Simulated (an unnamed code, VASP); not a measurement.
**I in VASP and in the unnamed code**

```
I
1.0
     0.00000    2.36560    3.90984
     2.19225    0.00000    3.90984
     2.19225    2.36560    0.00000
I
1
Direct
  0.00000 0.00000 0.00000
```

Alike in both runs: task relaxation of cell and atoms; functional RPBE; dispersion D4; k mesh 9 × 9 × 9; occupations fermi-dirac, width 0.05 eV; no spin polarisation.

|  | VASP | unnamed code |
| --- | --- | --- |
| version | VASP 6.6.1 | unnamed code |
| potentials or method | VASP PAW PBE potentials, release 64 (I) | unnamed-code PAW |
| plane-wave cutoff (eV) | 600 | 420 |
| valence electrons in the cell | 7 | 17 |

VASP gave:

- gap on the k mesh at the Fermi level, each at its own relaxed structure (eV): none
- relaxed volume (Å³/atom): 35.14
- relaxed length of the cell vector where the two differ most in proportion (Å): 4.129

Question: What did the unnamed code give for the same quantities?

Answer: gap on the k mesh at the Fermi level, each at its own relaxed structure (eV): none; relaxed volume (Å³/atom): 35.19; relaxed length of the cell vector where the two differ most in proportion (Å): 4.133.

VASP's potentials were made for PBE, not for RPBE. A gap of «none» marks a metal or a gap that the smearing closes. VASP's potentials hold 7 valence electrons a cell and the unnamed code's 17, so a difference there can come from the potentials and not from the codes.

Spin-orbit coupling is off throughout. Noted on the unnamed code's run: the plane-wave basis is chosen anew once the cell has moved, so the energies of steps on either side of that aren't comparable.

Cost of the runs:

|  | VASP | unnamed code |
| --- | --- | --- |
| wall time | not given | 21 s |
| run on | 1 core | 2 threads |
| processor | Intel Xeon Platinum 8488C (Sapphire Rapids) | Intel Xeon at 2.7 GHz |
| launch command | `mpirun -np 1 vasp_std > vasp.out` | `dft run input.yaml --threads 2 --pin off --max-ram 5632MiB --backend cpu --events-out ev --progress --plain --runs-dir out` |

Each time is that of a single run on a shared host, so it is rough. The unnamed code's time covers its whole relaxation, of 9 steps. The unnamed code was a development build. These times show the scale of the cost.
